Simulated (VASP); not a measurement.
**Mg2BeS3: single point with r2SCAN+rVV10**

The system is Mg2BeS3.

```
Mg Be S
1.0
     3.53089    0.00000    0.00000
    -1.76545    3.05784    0.00000
     0.00000    0.00000    8.73618
Mg Be S
2 1 3
Direct
  0.33333 0.66667 0.67446
  0.66667 0.33333 0.32554
  0.00000 0.00000 0.00000
  0.33333 0.66667 0.14569
  0.66667 0.33333 0.85431
  0.00000 0.00000 0.50000
```

```
Program                : VASP 6.6.1
Task                   : single point
Functional             : r2SCAN
Dispersion             : rVV10
Potentials or basis    : VASP PAW PBE potentials, release 64 (Mg, Be, S)
Cutoff                 : 660 eV
k mesh                 : 12 × 12 × 4
Occupations            : fermi-dirac, width 0.03 eV
Spin                   : no spin polarisation
Dipole correction      : no
Further INCAR settings : ALGO = Normal; EDIFF = 1e-06; NBANDS = 21
```

| Property | Result |
| --- | --- |
| Pressure | -0.3 GPa |
| Largest force | 0.019 eV/Å |
| Band gap on the k mesh | 2.69 eV (least direct gap 3.39 eV) |

Forces on the atoms (eV/Å):
```
Mg   0.000  0.000 -0.004
Mg   0.000  0.000  0.004
Be   0.000  0.000  0.000
S    0.000  0.000  0.019
S    0.000  0.000 -0.019
S    0.000  0.000  0.000
```

Levels at points of the mesh, in eV from the valence-band top:
```csv
k point,band 8,band 9,band 10,band 11,band 12,band 13,band 14,band 15,band 16,band 17
"(0.00, 0.00, 0.00)",-0.43,-0.43,-0.06,-0.06,0.00,4.85,4.89,5.84,5.89,5.89
"(0.50, 0.00, 0.00)",-2.25,-2.11,-1.46,-1.27,-0.70,2.69,4.75,5.11,5.46,6.80
"(0.00, 0.00, 0.50)",-0.56,-0.26,-0.26,-0.16,-0.16,4.80,5.83,5.85,5.85,6.04
"(0.50, 0.00, 0.50)",-2.71,-2.26,-1.50,-0.58,-0.50,3.32,4.10,5.03,5.91,6.55
```

Run time: 27 min on 1 thread of Oxide Virtual Turin-like Processor, with other jobs on the host, peak memory 0.64 GiB.

Caveat: the PAW data sets were made with another functional, which shifts forces and pressure a little. A k mesh can miss the band edges.
